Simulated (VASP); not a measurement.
# BPWSeS (an interface model) (d.s) in VASP: single point with r2SCAN

Aim: the single point of BPWSeS (an interface model) (d.s) with r2SCAN.

All numbers are computed with VASP 6.6.1; they aren't measurements. Logs are shortened: lines on timing, memory, paths and dates and some standing lists are left out, and cuts for length are marked.

**1. The cell of the first run**

The cell holds layers of an interface, 5 atoms: a = 3.225 Å, b = 3.225 Å, c = 21.600 Å, α = 90.00°, β = 90.00°, γ = 120.00°.

**2. Single point, r2SCAN**

Contents of POSCAR:

```
BPWSeS
1.0
    3.2250396013      0.0000000000      0.0000000000
   -1.6125198006      2.7929662229      0.0000000000
    0.0000000000      0.0000000000     21.6000000000
S W Se B P
1 1 1 1 1
Direct
    0.6666666667      0.3333333333      0.3406822826
    0.3333333333      0.6666666667      0.4116816798
    0.6666666667      0.3333333333      0.4905226330
    0.3333333333      0.6666666667      0.6617527523
    0.0000000000      0.0000000000      0.6615643561
```

Contents of INCAR.step1:

```
PREC = Accurate
ENCUT = 460
ISMEAR = 0
SIGMA = 0.04
LREAL = False
LASPH = True
NELM = 120
LDIPOL = True
IDIPOL = 3
DIPOL = 0.5 0.5 0.513
NBANDS = 25
GGA = PE
ALGO = Normal
EDIFF = 1E-5
LWAVE = True
LCHARG = False
GGA_COMPAT = False
NELMDL = -8
```

Contents of INCAR.step2:

```
PREC = Accurate
ENCUT = 460
EDIFF = 1E-6
ISMEAR = 0
SIGMA = 0.04
LREAL = False
LASPH = True
NELM = 120
ALGO = Normal
ISIF = 2
LWAVE = False
LCHARG = False
LDIPOL = True
IDIPOL = 3
DIPOL = 0.5 0.5 0.513
METAGGA = R2SCAN
LMIXTAU = True
NBANDS = 25
ISTART = 1
GGA_COMPAT = False
```

Contents of KPOINTS:

```
regular mesh
0
Gamma
  12 12 1
```

Potentials or basis: VASP PAW PBE potentials, release 64 (S, W_sv, Se, B, P).

Started as:

```sh
> cat potpaw_PBE.64/S/POTCAR potpaw_PBE.64/W_sv/POTCAR potpaw_PBE.64/Se/POTCAR potpaw_PBE.64/B/POTCAR potpaw_PBE.64/P/POTCAR > POTCAR
> cp INCAR.step1 INCAR
> mpirun -np 1 vasp_std > vasp.out
> cp INCAR.step2 INCAR
> mpirun -np 1 vasp_std > vasp.out
```

OUTCAR:

```text
PREC = Accurate
   ENCUT = 460
   EDIFF = 1E-6
   ISMEAR = 0
   LREAL = False
   LASPH = True
   NELM = 120
   ISIF = 2
   METAGGA = R2SCAN
   ISTART = 1

 ion  position               nearest neighbor table
   1  0.667  0.333  0.341-   2 2.41   2 2.41   2 2.41
   2  0.333  0.667  0.412-   1 2.41   1 2.41   1 2.41   3 2.52   3 2.52   3 2.52
   3  0.667  0.333  0.491-   2 2.52   2 2.52   2 2.52
   4  0.333  0.667  0.662-   5 1.86   5 1.86   5 1.86
   5  0.000  0.000  0.662-   4 1.86   4 1.86   4 1.86

  LATTYP: Found a hexagonal cell.
 ALAT       =     3.2250396013
 C/A-ratio  =     6.6975921757

  Lattice vectors:

 A1 = (   3.2250396013,   0.0000000000,   0.0000000000)
 A2 = (  -1.6125198006,   2.7929662229,   0.0000000000)
 A3 = (   0.0000000000,   0.0000000000,  21.6000000000)

Analysis of symmetry for initial positions (statically):
=====================================================================
 Subroutine PRICEL returns:
 Original cell was already a primitive cell.

 Routine SETGRP: Setting up the symmetry group for a
 hexagonal supercell.

 Subroutine GETGRP returns: Found  6 space group operations
 (whereof  6 operations were pure point group operations)
 out of a pool of 24 trial point group operations.

The static configuration has the point symmetry C_3v.

Analysis of symmetry for dynamics (positions and initial velocities):
=====================================================================
 Subroutine PRICEL returns:
 Original cell was already a primitive cell.

 Routine SETGRP: Setting up the symmetry group for a
 hexagonal supercell.

 Subroutine GETGRP returns: Found  6 space group operations
 (whereof  6 operations were pure point group operations)
 out of a pool of 24 trial point group operations.

The dynamic configuration has the point symmetry C_3v.

 Subroutine INISYM returns: Found  6 space group operations
 (whereof  6 operations are pure point group operations),
 and found     1 'primitive' translations

----------------------------------------------------------------------------------------

                                     Primitive cell

  volume of cell :     194.5604

  direct lattice vectors                    reciprocal lattice vectors
[... 82 lines left out ...]
   LNONCOLLINEAR =      F non collinear calculations
   LSORBIT =      F    spin-orbit coupling
   LASPH  =      T    aspherical Exc in radial PAW
   ENCUT  =  460.0 eV  33.81 Ry    5.81 a.u.   5.64  5.64 37.77*2*pi/ulx,y,z
   NELM   =    120;   NELMIN=  2; NELMDL=  0     # of ELM steps
   EDIFF  = 0.1E-05   stopping-criterion for ELM
   LREAL  =      F    real-space projection
[... 7 lines left out ...]
   TEBEG  =    0.0;   TEEND  =   0.0 temperature during run
   PSTRESS=    0.0 pullay stress
   NELECT =      34.0000    total number of electrons
   NUPDOWN=      -1.0000    fix difference up-down
   EMIN   =  10.00;   EMAX   =-10.00  energy-range for DOS
   EFERMI =   0.00;   METHOD = LEGACY
   ISMEAR =     0;   SIGMA  =   0.04  broadening in eV -4-tet -1-fermi 0-gaus
   EFERMI_NEDOS =   21; number of points for ismear=-14 and -15
   IALGO  =     38    algorithm
   IMIX   =      4    mixing-type and parameters
     AMIX     =   0.40;   BMIX     =  1.00
     AMIX_MAG =   1.60;   BMIX_MAG =  1.00
  volume/ion in A,a.u.               =      38.91       262.59
  Fermi-wavevector in a.u.,A,eV,Ry     =   0.915271  1.729611 11.397883  0.837721
  Thomas-Fermi vector in A             =   2.039993
   LORBIT       =      0    0 simple, 1 ext, 2 COOP (PROOUT), +10 PAW based schemes
   METAGGA = R2SCAN    functional components
   LHFCALC =     F    Hartree Fock is set to
   AEXX    =    0.0000 exact exchange contribution
   IVDW    =     0    specifies the selected vdW correction
   LEPSILON=     F    determine dielectric tensor
   LRPA    =     F    only Hartree local field effects (RPA)
 non-spin polarized calculation
 Gauss-broadening in eV      SIGMA  =   0.04
  energy-cutoff  :      460.00
  volume of cell :      194.56
 maximum number of plane-waves:      4395
 NGX is ok and might be reduce to    24
   NGX = 11   NGY = 11   NGZ = 75

 number of electron      34.0000004 magnetization

 dipolmoment           0.000000      0.000000     -0.039768 electrons x Angstroem

 Free energy of the ion-electron system (eV)
  ---------------------------------------------------
  ext. energy  EPLUGINS =         0.00000000
  ---------------------------------------------------
  free energy    TOTEN  =       -92.38129354 eV

  energy without entropy =      -92.38129354  energy(sigma->0) =      -92.38129354

 E-fermi :  -0.1178     XC(G=0):  -5.3650

 val. band max:       -0.4914572997   @ k =   0.3333   0.3333   0.0000
 cond. band min:       0.3790954996   @ k =   0.3333   0.3333   0.0000
 fundamental gap:      0.8705527993
 Fermi energy:        -0.1177979174

 k-point     1 :       0.0000    0.0000    0.0000
  band No.  band energies     occupation
      1     -76.4903      2.00000
      2     -40.0916      2.00000
      3     -39.9378      2.00000
      4     -39.9378      2.00000
      5     -16.0899      2.00000
      6     -15.0542      2.00000
[... 521 lines left out ...]
     24       6.3102      0.00000
     25       6.4726      0.00000

------------------------ aborting loop because EDIFF is reached ----------------------------------------

 vacuum level on the upper side and lower side of the slab       (xc-potential included)        -0.343         0.442

  FORCE on cell =-STRESS in cart. coord.  units (eV):
  Direction    XX          YY          ZZ          XY          YZ          ZX
  --------------------------------------------------------------------------------------
  -------------------------------------------------------------------------------------
  Total       -0.0572886     -0.0572886      0.0883561     -0.0000000      0.0000000     -0.0000000
  in kB       -0.4717638     -0.4717638      0.7276002     -0.0000000      0.0000000     -0.0000000
  external PRESSURE =      -0.0719758 kB  Pullay stress =       0.0000000 kB

 VOLUME and BASIS-vectors are now :
 -----------------------------------------------------------------------------
  energy-cutoff  :      460.00
  volume of cell :      194.56
      direct lattice vectors                 reciprocal lattice vectors
     3.225039601  0.000000000  0.000000000     0.310073712  0.179021141  0.000000000
    -1.612519801  2.792966223  0.000000000     0.000000000  0.358042282  0.000000000
     0.000000000  0.000000000 21.600000000     0.000000000  0.000000000  0.046296296

 POSITION                                       TOTAL-FORCE (eV/Angst)
 -----------------------------------------------------------------------------------
      1.61252      0.93099      7.35874        -0.000000      0.000000     -0.016069
     -0.00000      1.86198      8.89232         0.000000      0.000000     -0.038550
      1.61252      0.93099     10.59529         0.000000      0.000000      0.053929
     -0.00000      1.86198     14.29386        -0.000000      0.000000      0.001627
      0.00000      0.00000     14.28979         0.000000     -0.000000     -0.000938
 -----------------------------------------------------------------------------------
    total drift:                                0.000001      0.000001     -0.000061

  FREE ENERGIE OF THE ION-ELECTRON SYSTEM (eV)
  ---------------------------------------------------
  free  energy   TOTEN  =       -92.3812935426 eV

  energy  without entropy=      -92.3812935426  energy(sigma->0) =      -92.38129354

 vacuum level on the upper side and lower side of the slab         4.649         5.456
```

OUTCAR.step1:

```text
PREC = Accurate
   ENCUT = 460
   ISMEAR = 0
   LREAL = False
   LASPH = True
   NELM = 120
   GGA = PE
   EDIFF = 1E-5
   NELMDL = -8

 ion  position               nearest neighbor table
[... 760 lines left out ...]
     -0.00000      1.86198     14.29386        -0.000000      0.000000      0.026362
      0.00000      0.00000     14.28979        -0.000000     -0.000000      0.019031
 -----------------------------------------------------------------------------------
    total drift:                                0.000000     -0.000000      0.000423

  FREE ENERGIE OF THE ION-ELECTRON SYSTEM (eV)
  ---------------------------------------------------
  free  energy   TOTEN  =       -34.7707339268 eV

  energy  without entropy=      -34.7707339268  energy(sigma->0) =      -34.77073393

 vacuum level on the upper side and lower side of the slab         4.002         4.731
```

It took 3.5 min on 1 thread of Intel Xeon 6975P-C (Granite Rapids), shared host; peak memory 0.38 GiB.

What came out:

```
Free energy            : -92.3813 eV
Largest force          : 0.054 eV/Å
Band gap on the k mesh : 0.87 eV, direct
```

Forces on the atoms (eV/Å):
```
S    0.000  0.000 -0.016
W    0.000  0.000 -0.039
Se   0.000  0.000  0.054
B    0.000  0.000  0.002
P    0.000  0.000 -0.001
```

Levels at points of the mesh, in eV from the valence-band top:
```
           k point  band 14  band 15  band 16  band 17  band 18  band 19  band 20  band 21
(0.00, 0.00, 0.00)    -1.97    -1.43    -1.43    -0.14     3.08     3.08     3.31     3.31
(0.50, 0.00, 0.00)    -2.42    -1.30    -1.19    -1.04     1.47     2.80     2.89     3.15
```

Caveat: the PAW data sets were made with another functional, which shifts forces and pressure a little; spin-orbit coupling is left out, which moves the levels of the heavy elements.
